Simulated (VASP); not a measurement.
# Ru (P6_3/mmc) in VASP: single point with LDA

Aim: the single point of Ru with LDA.

Everything below comes from runs of VASP 6.6.1. Logs are shortened: lines on timing, memory, paths and dates and some standing lists are left out, and cuts for length are marked.

## Step 1: The cell of the first run

Symmetry: P6_3/mmc, No. 194, hexagonal system. The conventional cell has a = 2.674 Å, b = 2.674 Å, c = 4.227 Å, α = 90.00°, β = 90.00°, γ = 120.00°. Ru (site symmetry -6m2) has 12 Ru at 2.62 to 2.67 Å within 3.5 Å.

## Step 2: Single point, LDA

The input, INCAR:

```
PREC     = Accurate       # precision mode
ENCUT    = 500            # plane-wave cutoff, eV
EDIFF    = 1E-6           # SCF threshold, eV
ISMEAR   = 0              # smearing method
SIGMA    = 0.1            # smearing width, eV
LREAL    = False          # projectors in reciprocal space
LASPH    = True           # aspherical terms in the spheres
NELM     = 120            # most SCF steps
ALGO     = Normal         # electronic algorithm
ISIF     = 2              # what is computed and relaxed
LWAVE    = False          # write WAVECAR
LCHARG   = False          # write CHGCAR
GGA      = CA             # functional
NBANDS   = 21             # bands
GGA_COMPAT= False
```

The input, KPOINTS:

```
Automatic mesh
0
Gamma
  18 18 10
```

The input, POSCAR:

```
Ru
1.0
    2.6740711062      0.0000000000      0.0000000000
   -1.3370355531      2.3158135095      0.0000000000
    0.0000000000      0.0000000000      4.2267519246
Ru
2
Direct
    0.3333333333      0.6666666667      0.2500000000
    0.6666666667      0.3333333333      0.7500000000
```

Potentials or basis: VASP PAW LDA potentials, release 64 (Ru_pv).

Started as:

```sh
$ cat potpaw_LDA.64/Ru_pv/POTCAR > POTCAR
$ mpirun -np 1 vasp_std > vasp.out
```

OUTCAR:

```text
PREC = Accurate
   ENCUT = 500
   EDIFF = 1E-6
   ISMEAR = 0
   LREAL = False
   LASPH = True
   NELM = 120
   ISIF = 2
   GGA = CA

 ion  position               nearest neighbor table
   1  0.333  0.667  0.250-   2 2.62   2 2.62   2 2.62   2 2.62   2 2.62   2 2.62
   2  0.667  0.333  0.750-   1 2.62   1 2.62   1 2.62   1 2.62   1 2.62   1 2.62

  LATTYP: Found a hexagonal cell.
 ALAT       =     2.6740711062
 C/A-ratio  =     1.5806430558

  Lattice vectors:

 A1 = (   2.6740711062,   0.0000000000,   0.0000000000)
 A2 = (  -1.3370355531,   2.3158135095,   0.0000000000)
 A3 = (   0.0000000000,   0.0000000000,   4.2267519246)

Analysis of symmetry for initial positions (statically):
=====================================================================
 Subroutine PRICEL returns:
 Original cell was already a primitive cell.

 Routine SETGRP: Setting up the symmetry group for a
 hexagonal supercell.

 Subroutine GETGRP returns: Found 24 space group operations
 (whereof 12 operations were pure point group operations)
 out of a pool of 24 trial point group operations.

The static configuration has the point symmetry D_3d.
 The point group associated with its full space group is D_6h.

Analysis of symmetry for dynamics (positions and initial velocities):
=====================================================================
 Subroutine PRICEL returns:
 Original cell was already a primitive cell.

 Routine SETGRP: Setting up the symmetry group for a
 hexagonal supercell.

 Subroutine GETGRP returns: Found 24 space group operations
 (whereof 12 operations were pure point group operations)
 out of a pool of 24 trial point group operations.

The dynamic configuration has the point symmetry D_3d.
 The point group associated with its full space group is D_6h.

 Subroutine INISYM returns: Found 24 space group operations
 (whereof 12 operations are pure point group operations),
 and found     1 'primitive' translations

----------------------------------------------------------------------------------------

                                     Primitive cell

  volume of cell :      26.1748

  direct lattice vectors                    reciprocal lattice vectors
     2.674071106  0.000000000  0.000000000     0.373961634  0.215906850  0.000000000
    -1.337035553  2.315813509  0.000000000     0.000000000  0.431813700  0.000000000
     0.000000000  0.000000000  4.226751925     0.000000000  0.000000000  0.236588288

  length of vectors
     2.674071106  2.674071106  4.226751925     0.431813700  0.431813700  0.236588288

  position of ions in fractional coordinates (direct lattice)
     0.333333333  0.666666667  0.250000000
     0.666666667  0.333333333  0.750000000

  ion indices of the primitive-cell ions
   primitive index   ion index
                 1           1
                 2           2

----------------------------------------------------------------------------------------

 KPOINTS: Automatic mesh

Automatic generation of k-mesh.
 Grid dimensions read from file:
 generate k-points for:   18   18   10

 Generating k-lattice:

  Cartesian coordinates                     Fractional coordinates (reciprocal lattice)
     0.020775646  0.011994825  0.000000000     0.055555556  0.000000000  0.000000000
     0.000000000  0.023989650  0.000000000     0.000000000  0.055555556  0.000000000
     0.000000000  0.000000000  0.023658829     0.000000000  0.000000000  0.100000000

  Length of vectors
     0.023989650  0.023989650  0.023658829

  Shift w.r.t. Gamma in fractional coordinates (k-lattice)
     0.000000000  0.000000000  0.000000000

 Subroutine IBZKPT returns following result:
 ===========================================

 Found    222 irreducible k-points:

 Following reciprocal coordinates:
            Coordinates               Weight
  0.000000  0.000000  0.000000      1.000000
  0.055556 -0.000000  0.000000      6.000000
  0.111111 -0.000000  0.000000      6.000000
  0.166667  0.000000  0.000000      6.000000
  0.222222  0.000000  0.000000      6.000000
  0.277778 -0.000000  0.000000      6.000000
[... 16 lines left out ...]
  0.333333  0.111111  0.000000     12.000000
  0.388889  0.111111  0.000000     12.000000
 [... further k-points ...]
   k-points           NKPTS =    222   k-points in BZ     NKDIM =    222   number of bands    NBANDS=     21
   number of dos      NEDOS =    301   number of ions     NIONS =      2
   total plane-waves  NPLWV =  12800
   dimension x,y,z NGX =    20 NGY =   20 NGZ =   32
   dimension x,y,z NGXF=    40 NGYF=   40 NGZF=   64
   ions per type =               2
   NGX,Y,Z   is equivalent  to a cutoff of  12.43, 12.43, 12.59 a.u.
   NGXF,Y,Z  is equivalent  to a cutoff of  24.87, 24.87, 25.17 a.u.
 SYSTEM =  unknown system
   PREC   = accura    normal or accurate (medium, high low for compatibility)
   ISTART =      0    job   : 0-new  1-cont  2-samecut
   ICHARG =      2    charge: 1-file 2-atom 10-const
   ISPIN  =      1    spin polarized calculation?
   LNONCOLLINEAR =      F non collinear calculations
   LSORBIT =      F    spin-orbit coupling
   LASPH  =      T    aspherical Exc in radial PAW
   ENCUT  =  500.0 eV  36.75 Ry    6.06 a.u.   4.88  4.88  7.71*2*pi/ulx,y,z
   NELM   =    120;   NELMIN=  2; NELMDL= -5     # of ELM steps
   EDIFF  = 0.1E-05   stopping-criterion for ELM
   LREAL  =      F    real-space projection
   EDIFFG = 0.1E-04   stopping-criterion for IOM
   NSW    =      0    number of steps for IOM
   IBRION =     -1    ionic relax: 0-MD 1-quasi-New 2-CG
   NFREE  =      0    steps in history (QN), initial steepest desc. (CG)
   ISIF   =      2    stress and relaxation
   ISYM   =      2    0-nonsym 1-usesym 2-fastsym
   POTIM  = 0.5000    time-step for ionic-motion
   TEBEG  =    0.0;   TEEND  =   0.0 temperature during run
   PSTRESS=    0.0 pullay stress
   NELECT =      28.0000    total number of electrons
   NUPDOWN=      -1.0000    fix difference up-down
   EMIN   =  10.00;   EMAX   =-10.00  energy-range for DOS
   EFERMI =   0.00;   METHOD = LEGACY
   ISMEAR =     0;   SIGMA  =   0.10  broadening in eV -4-tet -1-fermi 0-gaus
   EFERMI_NEDOS =   21; number of points for ismear=-14 and -15
   IALGO  =     38    algorithm
   IMIX   =      4    mixing-type and parameters
     AMIX     =   0.40;   BMIX     =  1.00
     AMIX_MAG =   1.60;   BMIX_MAG =  1.00
  volume/ion in A,a.u.               =      13.09        88.32
  Fermi-wavevector in a.u.,A,eV,Ry     =   1.674299  3.163967 38.140911  2.803278
  Thomas-Fermi vector in A             =   2.759119
   LORBIT       =      0    0 simple, 1 ext, 2 COOP (PROOUT), +10 PAW based schemes
   GGA     = CA    functional components
   LHFCALC =     F    Hartree Fock is set to
   AEXX    =    0.0000 exact exchange contribution
   IVDW    =     0    specifies the selected vdW correction
   LEPSILON=     F    determine dielectric tensor
   LRPA    =     F    only Hartree local field effects (RPA)
 non-spin polarized calculation
 Gauss-broadening in eV      SIGMA  =   0.10
  energy-cutoff  :      500.00
  volume of cell :       26.17
 maximum number of plane-waves:       693
 NGX is ok and might be reduce to    20

 number of electron      27.9999992 magnetization

 Free energy of the ion-electron system (eV)
  ---------------------------------------------------
  ext. energy  EPLUGINS =         0.00000000
  ---------------------------------------------------
  free energy    TOTEN  =       -21.39364283 eV

  energy without entropy =      -21.38506868  energy(sigma->0) =      -21.38935576

 E-fermi :  13.3760     XC(G=0): -14.6069

 val. band max:       13.3739438288   @ k =   0.1667   0.1111   0.3000
 cond. band min:      13.3943156863   @ k =   0.4444   0.1111   0.5000
 fundamental gap:      0.0203718575
 Fermi energy:        13.3760405398

 k-point     1 :       0.0000    0.0000    0.0000
  band No.  band energies     occupation
      1     -30.2283      2.00000
      2     -29.1550      2.00000
      3     -29.1550      2.00000
      4     -28.9602      2.00000
      5     -28.9602      2.00000
      6     -28.9137      2.00000
[... 13 lines left out ...]
     20      23.3273      0.00000
     21      24.1429      0.00000

 k-point     2 :       0.0556   -0.0000    0.0000
  band No.  band energies     occupation
      1     -30.2162      2.00000
      2     -29.1810      2.00000
      3     -29.1638      2.00000
      4     -28.9874      2.00000
      5     -28.9637      2.00000
      6     -28.9193      2.00000
[... 13 lines left out ...]
     20      23.3274      0.00000
     21      24.1256      0.00000

 k-point     3 :       0.1111   -0.0000    0.0000
  band No.  band energies     occupation
      1     -30.1806      2.00000
      2     -29.2558      2.00000
      3     -29.1887      2.00000
      4     -29.0648      2.00000
      5     -28.9740      2.00000
      6     -28.9361      2.00000
[... 13 lines left out ...]
     20      23.3274      0.00000
     21      24.0674      0.00000

 k-point     4 :       0.1667    0.0000    0.0000
  band No.  band energies     occupation
      1     -30.1237      2.00000
      2     -29.3705      2.00000
      3     -29.2259      2.00000
      4     -29.1812      2.00000
      5     -28.9906      2.00000
      6     -28.9643      2.00000
[... 13 lines left out ...]
     20      23.3274      0.00000
     21      23.9618      0.00000

 k-point     5 :       0.2222    0.0000    0.0000
  band No.  band energies     occupation
      1     -30.0489      2.00000
      2     -29.5110      2.00000
      3     -29.3202      2.00000
      4     -29.2700      2.00000
      5     -29.0121      2.00000
      6     -29.0037      2.00000
[... 13 lines left out ...]
     20      23.3273      0.00000
     21      23.8220      0.00000
[... 382 lines left out ...]
     20      23.3272      0.00000
     21      23.7477      0.00000

 k-point    22 :       0.2778    0.1111    0.0000
  band No.  band energies     occupation
      1     -29.8402      2.00000
      2     -29.7846      2.00000
      3     -29.6299      2.00000
      4     -29.3741      2.00000
      5     -29.1295      2.00000
      6     -29.1176      2.00000
[... 13 lines left out ...]
     20      23.6867      0.00000
     21      23.7157      0.00000

 k-point    23 :       0.3333    0.1111    0.0000
  band No.  band energies     occupation
      1     -29.8910      2.00000
      2     -29.7501      2.00000
      3     -29.7015      2.00000
      4     -29.4280      2.00000
      5     -29.1921      2.00000
      6     -29.1417      2.00000
[... 13 lines left out ...]
     20      23.3273      0.00000
     21      24.4975      0.00000

 k-point    24 :       0.3889    0.1111    0.0000
  band No.  band energies     occupation
      1     -29.9601      2.00000
      2     -29.7481      2.00000
      3     -29.6770      2.00000
      4     -29.4626      2.00000
      5     -29.2472      2.00000
      6     -29.1574      2.00000
[... 13 lines left out ...]
     20      23.3266      0.00000
     21      24.8311      0.00000

 [... further k-points ...]

------------------------ aborting loop because EDIFF is reached ----------------------------------------

  FORCE on cell =-STRESS in cart. coord.  units (eV):
  Direction    XX          YY          ZZ          XY          YZ          ZX
  --------------------------------------------------------------------------------------
  -------------------------------------------------------------------------------------
  Total        0.1529568      0.1529568      0.1625931     -0.0000000     -0.0000000      0.0000000
  in kB        9.3625932      9.3625932      9.9524375     -0.0000000     -0.0000000      0.0000000
  external PRESSURE =       9.5592080 kB  Pullay stress =       0.0000000 kB

 VOLUME and BASIS-vectors are now :
 -----------------------------------------------------------------------------
  energy-cutoff  :      500.00
  volume of cell :       26.17
      direct lattice vectors                 reciprocal lattice vectors
     2.674071106  0.000000000  0.000000000     0.373961634  0.215906850  0.000000000
    -1.337035553  2.315813509  0.000000000     0.000000000  0.431813700  0.000000000
     0.000000000  0.000000000  4.226751925     0.000000000  0.000000000  0.236588288

 POSITION                                       TOTAL-FORCE (eV/Angst)
 -----------------------------------------------------------------------------------
     -0.00000      1.54388      1.05669         0.000000     -0.000000      0.000000
      1.33704      0.77194      3.17006        -0.000000      0.000000      0.000000
 -----------------------------------------------------------------------------------
    total drift:                               -0.000000      0.000000     -0.000000

  FREE ENERGIE OF THE ION-ELECTRON SYSTEM (eV)
  ---------------------------------------------------
  free  energy   TOTEN  =       -21.3936428318 eV

  energy  without entropy=      -21.3850686809  energy(sigma->0) =      -21.38935576
```

Run time: 81 s. Hardware: 1 thread of Intel Xeon 8481C, shared host; peak memory 0.2 GiB.

What came out:

```yaml
Free_energy: -21.3936 eV
Pressure: 1.0 GPa
Band_gap_on_the_k_mesh: zero (bands 14 and 15 overlap by 3.32 eV)
```

The gap in the log of VASP goes by the Fermi energy; the results here count the filled bands.